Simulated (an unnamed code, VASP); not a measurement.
## InP in VASP and in the unnamed code

Contents of INCAR:

```
ALGO = Normal
DIPOL = 0.5 0.5 0.385
EDIFF = 1E-6
ENCUT = 400
GGA = PE
GGA_COMPAT = False
IDIPOL = 3
ISIF = 2
ISMEAR = 0
IVDW = 12
LASPH = True
LCHARG = False
LDIPOL = True
LREAL = False
LWAVE = False
NBANDS = 26
NELM = 120
NELMDL = -8
PREC = Accurate
SIGMA = 0.05
```

The input KPOINTS:

```
k-points
0
Gamma
  9 9 1
```

The input POSCAR:

```
InP
1.0
    4.2027845881      0.0000000000      0.0000000000
   -2.1013922941      3.6397182199      0.0000000000
    0.0000000000      0.0000000000     18.5084778349
In P
2 2
Direct
    0.3333333333      0.6666666667      0.2703754983
    0.0000000000      1.0000000000      0.5277839659
    0.6666666667      0.3333333333      0.2431318253
    0.3333333333      0.6666666667      0.5005402929
```

Input for the unnamed code:

```yaml
crystal:
  lattice:
    - [4.2027845881, 0.0, 0.0]
    - [-2.1013922941, 3.6397182199, 0.0]
    - [0.0, 0.0, 18.5084778349]
  atoms:
    - { symbol: In, position: [0.3333333333, 0.6666666667, 0.2703754983] }
    - { symbol: P, position: [0.6666666667, 0.3333333333, 0.2431318253] }
    - { symbol: In, position: [0.0, 1.0, 0.5277839659] }
    - { symbol: P, position: [0.3333333333, 0.6666666667, 0.5005402929] }
basis:
  ecutwfc: 420
kpoints:
  mp_grid: { grid: [9, 9, 1] }
hamiltonian:
  xc: pbe
  pseudopotentials: { kind: paw, paw: { folder: soft_1 } }
  dispersion: d3bj
scf:
  occupations: { method: gaussian, width: 0.05 }
output:
  forces: true
  eigenvalues: true
efield:
  axis: 3
  dipole_correction: true
  ramp_width: 0.04
```

Alike in both runs: task single point; functional PBE; dispersion D3(BJ); k mesh 9 × 9 × 1; occupations gaussian, width 0.05 eV; no spin polarisation.

|  | VASP | unnamed code |
| --- | --- | --- |
| version | VASP 6.6.1 | unnamed code |
| potentials or method | VASP PAW PBE potentials, release 64 (In_d, P), cutoff 400 eV | scalar-relativistic, plane waves, PAW |
| valence electrons in the cell | 36 | 36 |

```csv
,VASP,unnamed code,unnamed code less VASP
gap on the k mesh at the Fermi level (eV),0.10,0.09,-0.008
least direct gap on the mesh (eV),0.25,0.26,+0.004
rms of the force components (eV/Å),0.053,0.053,+0.0008
```

How long it took:

|  | VASP | unnamed code |
| --- | --- | --- |
| wall time | not given | 4 s |
| run on | 1 core | 1 thread |
| processor | Intel Xeon Platinum 8488C (Sapphire Rapids) | Intel Xeon 6975P-C (Granite Rapids) |
| launch command | `mpirun -np 1 vasp_std > vasp.out` | `dft run input.yaml --threads 1 --pin off --max-ram 3072MiB --backend cpu --events-out ev --progress --plain --runs-dir out` |

Each time is that of a single run on a shared host, so it is rough. A time includes anything else that the run computed. The unnamed code was a development build.
